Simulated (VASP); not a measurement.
# Si16S in VASP: single point with PBE

Aim: the single point of Si16S with PBE.

All numbers are computed with VASP 6.6.1; they aren't measurements. Logs are shortened: lines on timing, memory, paths and dates and some standing lists are left out, and cuts for length are marked.

## 1. The cell of the first run

The cell holds a slab with vacuum, 17 atoms: a = 7.702 Å, b = 6.365 Å, c = 19.753 Å, α = 90.00°, β = 90.00°, γ = 90.00°.

## 2. Single point, PBE, collinear spin

INCAR reads:

```
SYSTEM = Si16S
PREC = Accurate
ENCUT = 520
EDIFF = 1E-7
ISMEAR = 0
SIGMA = 0.05
LREAL = Auto
LASPH = .True.
NELM = 150
ALGO = Normal
ISIF = 2
LWAVE = .False.
LCHARG = .False.
ISPIN = 2
MAGMOM = 0 0 0 0 0 0 0 0 0 0 0 0 0 0 0 0 2
LORBIT = 11
LDIPOL = .True.
IDIPOL = 3
DIPOL = 0.5 0.5 0.323
GGA = PE
NBANDS = 53
KPAR = 4
```

KPOINTS reads:

```
regular mesh
0
Gamma
  4 4 1
  0 0 0
```

POSCAR reads:

```
Si16S
1.0
    7.7021644573      0.0000000000      0.0000000000
    0.0000000000      6.3646810416      0.0000000000
    0.0000000000      0.0000000000     19.7525435450
Si S
16 1
Direct
    0.0000000000      0.9370679285      0.2025055655
    0.5000000000      0.9370679285      0.2025055655
    0.0000000000      0.5629320715      0.2025055655
    0.5000000000      0.5629320715      0.2025055655
    0.2500000000      0.4370679285      0.2587875161
    0.7500000000      0.4370679285      0.2587875161
    0.2500000000      0.0629320715      0.2587875161
    0.7500000000      0.0629320715      0.2587875161
    0.2500000000      0.9333044709      0.3720589478
    0.7500000000      0.9333044709      0.3720589478
    0.2500000000      0.5666955291      0.3720589478
    0.7500000000      0.5666955291      0.3720589478
    0.0000000000      0.4259907579      0.4177964993
    0.5000000000      0.4259907579      0.4177964993
    0.0000000000      0.0740092421      0.4177964993
    0.5000000000      0.0740092421      0.4177964993
    0.2500000000      0.5926574246      0.4896072965
```

Potentials or basis: VASP PAW PBE potentials, release 64 (Si, S).

Run with:

```console
cat potpaw_PBE.64/Si/POTCAR potpaw_PBE.64/S/POTCAR > POTCAR
mpirun -np 4 vasp_std > vasp.out
```

OUTCAR:

```text
SYSTEM = Si16S
   PREC = Accurate
   ENCUT = 520
   EDIFF = 1E-7
   ISMEAR = 0
   LREAL = Auto
   LASPH = .True.
   NELM = 150
   ISIF = 2
   ISPIN = 2
   LORBIT = 11
   GGA = PE

 ion  position               nearest neighbor table
   1  0.000  0.937  0.203-   7 2.36   8 2.36   3 2.38
   2  0.500  0.937  0.203-   7 2.36   8 2.36   4 2.38
   3  0.000  0.563  0.203-   5 2.36   6 2.36   1 2.38
   4  0.500  0.563  0.203-   5 2.36   6 2.36   2 2.38
   5  0.250  0.437  0.259-   3 2.36   4 2.36   7 2.38  11 2.38
   6  0.750  0.437  0.259-   3 2.36   4 2.36   8 2.38  12 2.38
   7  0.250  0.063  0.259-   1 2.36   2 2.36   5 2.38   9 2.38
   8  0.750  0.063  0.259-   1 2.36   2 2.36   6 2.38  10 2.38
   9  0.250  0.933  0.372-  15 2.31  16 2.31  11 2.33   7 2.38
  10  0.750  0.933  0.372-  15 2.31  16 2.31  12 2.33   8 2.38
  11  0.250  0.567  0.372-  13 2.31  14 2.31  17 2.33   9 2.33   5 2.38
  12  0.750  0.567  0.372-  13 2.31  14 2.31  10 2.33   6 2.38
  13  0.000  0.426  0.418-  15 2.24  12 2.31  11 2.31  17 2.62
  14  0.500  0.426  0.418-  16 2.24  12 2.31  11 2.31  17 2.62
  15  0.000  0.074  0.418-  13 2.24  10 2.31   9 2.31
  16  0.500  0.074  0.418-  14 2.24  10 2.31   9 2.31
  17  0.250  0.593  0.490-  11 2.33  13 2.62  14 2.62

  LATTYP: Found a simple orthorhombic cell.
 ALAT       =     6.3646810416
 B/A-ratio  =     1.2101414677
 C/A-ratio  =     3.1034616528

  Lattice vectors:

 A1 = (   0.0000000000,  -6.3646810416,   0.0000000000)
 A2 = (   7.7021644573,   0.0000000000,   0.0000000000)
 A3 = (   0.0000000000,   0.0000000000,  19.7525435450)

Analysis of symmetry for initial positions (statically):
=====================================================================
 Subroutine PRICEL returns:
 Original cell was already a primitive cell.

 Routine SETGRP: Setting up the symmetry group for a
 simple orthorhombic supercell.

 Subroutine GETGRP returns: Found  2 space group operations
 (whereof  1 operations were pure point group operations)
 out of a pool of  8 trial point group operations.

The static configuration has the point symmetry C_1 .
 The point group associated with its full space group is C_1h.

Analysis of symmetry for dynamics (positions and initial velocities):
=====================================================================
 Subroutine PRICEL returns:
 Original cell was already a primitive cell.

 Routine SETGRP: Setting up the symmetry group for a
 simple orthorhombic supercell.

 Subroutine GETGRP returns: Found  2 space group operations
 (whereof  1 operations were pure point group operations)
 out of a pool of  8 trial point group operations.

The dynamic configuration has the point symmetry C_1 .
 The point group associated with its full space group is C_1h.

Analysis of structural, dynamic, and magnetic symmetry:
=====================================================================
 Subroutine PRICEL returns:
 Original cell was already a primitive cell.

 Routine SETGRP: Setting up the symmetry group for a
 simple orthorhombic supercell.

 Subroutine GETGRP returns: Found  2 space group operations
 (whereof  1 operations were pure point group operations)
 out of a pool of  8 trial point group operations.

The overall configuration has the point symmetry C_1 .
 The point group associated with its full space group is C_1h.

 Subroutine INISYM returns: Found  2 space group operations
 (whereof  1 operations are pure point group operations),
 and found     1 'primitive' translations

----------------------------------------------------------------------------------------

                                     Primitive cell

  volume of cell :     968.3056

  direct lattice vectors                    reciprocal lattice vectors
     7.702164457  0.000000000  0.000000000     0.129833634  0.000000000  0.000000000
     0.000000000  6.364681042  0.000000000     0.000000000  0.157117064  0.000000000
     0.000000000  0.000000000 19.752543545     0.000000000  0.000000000  0.050626391

  length of vectors
     7.702164457  6.364681042 19.752543545     0.129833634  0.157117064  0.050626391

  position of ions in fractional coordinates (direct lattice)
     0.000000000  0.937067928  0.202505565
[... 85 lines left out ...]
   ICHARG =      2    charge: 1-file 2-atom 10-const
   ISPIN  =      2    spin polarized calculation?
   LNONCOLLINEAR =      F non collinear calculations
   LSORBIT =      F    spin-orbit coupling
   LASPH  =      T    aspherical Exc in radial PAW
   ENCUT  =  520.0 eV  38.22 Ry    6.18 a.u.  14.32 11.83 36.73*2*pi/ulx,y,z
   NELM   =    150;   NELMIN=  2; NELMDL= -5     # of ELM steps
   EDIFF  = 0.1E-06   stopping-criterion for ELM
   LREAL  =      T    real-space projection
   EDIFFG = 0.1E-05   stopping-criterion for IOM
   NSW    =      0    number of steps for IOM
   IBRION =     -1    ionic relax: 0-MD 1-quasi-New 2-CG
   NFREE  =      0    steps in history (QN), initial steepest desc. (CG)
   ISIF   =      2    stress and relaxation
   ISYM   =      2    0-nonsym 1-usesym 2-fastsym
   POTIM  = 0.5000    time-step for ionic-motion
   TEBEG  =    0.0;   TEEND  =   0.0 temperature during run
   PSTRESS=    0.0 pullay stress
   NELECT =      70.0000    total number of electrons
   NUPDOWN=      -1.0000    fix difference up-down
   EMIN   =  10.00;   EMAX   =-10.00  energy-range for DOS
   EFERMI =   0.00;   METHOD = LEGACY
   ISMEAR =     0;   SIGMA  =   0.05  broadening in eV -4-tet -1-fermi 0-gaus
   EFERMI_NEDOS =   21; number of points for ismear=-14 and -15
   IALGO  =     38    algorithm
   IMIX   =      4    mixing-type and parameters
     AMIX     =   0.40;   BMIX     =  1.00
     AMIX_MAG =   1.60;   BMIX_MAG =  1.00
  volume/ion in A,a.u.               =      56.96       384.38
  Fermi-wavevector in a.u.,A,eV,Ry     =   0.681977  1.288751  6.327978  0.465093
  Thomas-Fermi vector in A             =   1.760917
   LORBIT       =     11    0 simple, 1 ext, 2 COOP (PROOUT), +10 PAW based schemes
   GGA     = PE    functional components
   LHFCALC =     F    Hartree Fock is set to
   AEXX    =    0.0000 exact exchange contribution
   IVDW    =     0    specifies the selected vdW correction
   LEPSILON=     F    determine dielectric tensor
   LRPA    =     F    only Hartree local field effects (RPA)
 spin polarized calculation
 Gauss-broadening in eV      SIGMA  =   0.05
  energy-cutoff  :      520.00
  volume of cell :      968.31
 maximum number of plane-waves:     26115
 NGX is ok and might be reduce to    60

 dipolmoment           0.000000      0.000000     -0.006019 electrons x Angstroem

 number of electron      70.0000000 magnetization       0.2146871

 dipolmoment           0.000000      0.000000      0.060812 electrons x Angstroem

 Free energy of the ion-electron system (eV)
  ---------------------------------------------------
  ext. energy  EPLUGINS =         0.00000000
  ---------------------------------------------------
  free energy    TOTEN  =       -82.71778860 eV

  energy without entropy =      -82.71362251  energy(sigma->0) =      -82.71570555

 E-fermi :  -1.1115     XC(G=0):  -4.0721

 val. band max:       -1.1476615398   @ k =   0.5000   0.2500   0.0000
 cond. band min:      -1.0680410764   @ k =   0.2500   0.5000   0.0000
 fundamental gap:      0.0796204634
 Fermi energy:        -1.1114710738

 spin component 1

 k-point     1 :       0.0000    0.0000    0.0000
  band No.  band energies     occupation
      1     -14.4274      1.00000
      2     -12.4599      1.00000
      3     -11.2912      1.00000
      4     -10.8933      1.00000
      5     -10.3810      1.00000
      6     -10.3131      1.00000
[... 439 lines left out ...]
     46       2.1787      0.00000
     47       2.2144      0.00000
 Fermi energy:        -1.1114710738

 spin component 2

 k-point     1 :       0.0000    0.0000    0.0000
  band No.  band energies     occupation
      1     -14.4099      1.00000
      2     -12.4518      1.00000
      3     -11.2798      1.00000
      4     -10.8874      1.00000
      5     -10.3806      1.00000
      6     -10.3037      1.00000
[... 439 lines left out ...]
     46       2.1895      0.00000
     47       2.2249      0.00000
 [bands above 47 left out]

------------------------ aborting loop because EDIFF is reached ----------------------------------------

 vacuum level on the upper side and lower side of the slab       (xc-potential included)         0.044        -0.164

  FORCE on cell =-STRESS in cart. coord.  units (eV):
  Direction    XX          YY          ZZ          XY          YZ          ZX
  --------------------------------------------------------------------------------------
  -------------------------------------------------------------------------------------
  Total       -1.1006385      0.0344503     -0.3356468      0.0000000     -1.9230583      0.0000000
  in kB       -1.8211379      0.0570021     -0.5553677      0.0000000     -3.1819296      0.0000000
  external PRESSURE =      -0.7731679 kB  Pullay stress =       0.0000000 kB

 VOLUME and BASIS-vectors are now :
 -----------------------------------------------------------------------------
  energy-cutoff  :      520.00
  volume of cell :      968.31
      direct lattice vectors                 reciprocal lattice vectors
     7.702164457  0.000000000  0.000000000     0.129833634  0.000000000  0.000000000
     0.000000000  6.364681042  0.000000000     0.000000000  0.157117064  0.000000000
     0.000000000  0.000000000 19.752543545     0.000000000  0.000000000  0.050626391

 POSITION                                       TOTAL-FORCE (eV/Angst)
 -----------------------------------------------------------------------------------
      0.00000      5.96414      4.00000        -0.048633     -0.612629      0.673614
      3.85108      5.96414      4.00000         0.048633     -0.612629      0.673614
      0.00000      3.58288      4.00000         0.193181      0.525974      0.596215
      3.85108      3.58288      4.00000        -0.193181      0.525974      0.596215
      1.92554      2.78180      5.11171         0.000000     -0.058810     -1.314002
      5.77662      2.78180      5.11171         0.000000     -0.085429     -0.542287
[... 9 lines left out ...]
      3.85108      0.47105      8.25254        -0.014562     -0.588975      0.215049
      1.92554      3.77208      9.67099         0.000000     -0.814857     -0.014856
 -----------------------------------------------------------------------------------
    total drift:                                0.000000      0.000757     -0.030524

  FREE ENERGIE OF THE ION-ELECTRON SYSTEM (eV)
  ---------------------------------------------------
  free  energy   TOTEN  =       -82.7177885954 eV

  energy  without entropy=      -82.7136225065  energy(sigma->0) =      -82.71570555

 vacuum level on the upper side and lower side of the slab         3.804         3.589

 total charge

# of ion       s       p       d       tot
------------------------------------------
    1        0.797   0.831   0.000   1.628
    2        0.797   0.831   0.000   1.628
    3        0.797   0.833   0.000   1.630
    4        0.797   0.833   0.000   1.630
    5        0.778   0.883   0.000   1.662
    6        0.758   0.893   0.000   1.652
[... 9 lines left out ...]
   16        0.786   0.899   0.000   1.685
   17        1.378   2.244   0.000   3.622
--------------------------------------------------
tot         13.804  16.342   0.000  30.146

 magnetization (x)

# of ion       s       p       d       tot
------------------------------------------
    1        0.006   0.031   0.000   0.037
    2        0.006   0.031   0.000   0.037
    3       -0.001  -0.008   0.000  -0.008
    4       -0.001  -0.008   0.000  -0.008
    5        0.002   0.006   0.000   0.008
    6        0.000   0.001   0.000   0.001
[... 9 lines left out ...]
   16       -0.001  -0.003   0.000  -0.004
   17        0.001   0.014   0.000   0.015
--------------------------------------------------
tot          0.012   0.069   0.000   0.082
```

Run time: 14 min. Hardware: 4 MPI ranks of Intel Xeon Platinum 8488C (Sapphire Rapids), shared host; peak memory 1.6 GiB.

What came out:

| Quantity | Value |
| --- | --- |
| Free energy | -82.7178 eV |
| Largest force | 1.315 eV/Å |
| Net moment | 0.21 μB per cell |
| Site moments | Si +0.04, -0.01, +0.01, +0.00, -0.00 (each value once); S +0.01 μB |
| Valence electrons inside the program's atomic spheres | Si 1.63, 1.66, 1.65, 1.68, 1.67, 1.69 (each value once); S 3.62 |

Forces on the atoms (eV/Å):
```
Si  -0.049 -0.613  0.674
Si   0.049 -0.613  0.674
Si   0.193  0.526  0.596
Si  -0.193  0.526  0.596
Si   0.000 -0.059 -1.314
Si   0.000 -0.085 -0.542
Si   0.000  0.201 -0.631
Si   0.000  0.050 -0.743
Si   0.000  0.036 -0.371
Si   0.000  0.274  0.123
Si   0.000  0.604 -0.296
Si   0.000  0.376  0.131
Si   0.761  0.384  0.344
Si  -0.761  0.384  0.344
Si   0.015 -0.589  0.215
Si  -0.015 -0.589  0.215
S    0.000 -0.815 -0.015
```
